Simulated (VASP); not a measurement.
Al4Sn3, 7 atoms in the cell. It takes space group F-43m (No. 216, cubic). Conventional cell: a = 8.830 Å, b = 8.830 Å, c = 8.830 Å, α = 90.00°, β = 90.00°, γ = 90.00°. Al (site symmetry 3m) has 3 Al at 1.95 Å and 1 Sn at 2.63 Å within 2.7 Å. Within 3.5 Å of Sn (site symmetry -43m) lie 4 Al at 2.63 Å. Within 4.7 Å of Sn (site symmetry -43m) lie 12 Al at 3.61 Å and 10 Sn at 3.82 to 4.42 Å. Sn (site symmetry -43m) has 8 Sn at 3.82 Å and 24 Al at 3.85 to 5.20 Å within 5.2 Å. The cell was generated, and may not be a known phase.

| Property | Result |
| --- | --- |
| Program | VASP 6.6.1 |
| Task | relaxation of cell and atoms |
| Functional | PBE |
| Potentials or basis | VASP PAW PBE potentials, release 64 (Al, Sn_d) |
| Cutoff | 500 eV |
| k mesh | 3 × 3 × 3 |
| Occupations | gaussian, width 0.2 eV |
| Spin | no spin polarisation |
| Dipole correction | no |
| Further INCAR settings | ALGO = Normal; EDIFF = 1e-07; IBRION = 2; EDIFFG = -0.08; NSW = 36; ISIF = 3 |

Potentials or basis: VASP PAW PBE potentials, release 64 (Al, Sn_d).

Run with:

```console
$ cat potpaw_PBE.64/Al/POTCAR potpaw_PBE.64/Sn_d/POTCAR > POTCAR
$ mpirun -np 1 vasp_std > vasp.out
```

Hardware: 1 thread of Intel Xeon 8481C (shared host).

Task: Estimate the wall time of this run.

Result: It took 7.8 min on 1 thread of Intel Xeon 8481C (shared host), peak memory 0.33 GiB. Counts: scf iterations 143, k points 4, ion steps 13.
